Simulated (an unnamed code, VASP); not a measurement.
One calculation of LiTaO3, two programs

```
Li Ta O
1.0
     2.55534    1.47533    4.55572
    -2.55534    1.47533    4.55572
     0.00000   -2.95066    4.55572
Li Ta O
2 2 6
Direct
  0.28080 0.28080 0.28080
  0.78080 0.78080 0.78080
  0.00090 0.00090 0.00090
  0.50090 0.50090 0.50090
  0.11927 0.36370 0.72643
  0.72643 0.11927 0.36370
  0.36370 0.72643 0.11927
  0.22643 0.86370 0.61927
  0.86370 0.61927 0.22643
  0.61927 0.22643 0.86370
```

Alike in both runs: task single point; functional PBE; k mesh 6 × 6 × 6; no spin polarisation.

|  | VASP | unnamed code |
| --- | --- | --- |
| version | VASP 6.6.1 | unnamed code |
| potentials or method | VASP PAW PBE potentials, release 64 (Li_sv, Ta_pv, O), cutoff 750 eV | plane waves, PAW |
| occupations | gaussian, width 0.01 eV | fixed |
| valence electrons in the cell | 64 | 68 |

The unnamed code gave:

```
pressure (GPa)                                                : 11.7
traceless stress, the component that is largest in VASP (GPa) : -0.33
```

Problem. Which values does VASP return?

Solution. Pressure (GPa): 12.3; traceless stress, the component that is largest in VASP (GPa): -0.41.

VASP's potentials hold 64 valence electrons a cell and the unnamed code's 68, so a difference there can come from the potentials and not from the codes.

Neither program's run includes spin-orbit coupling.
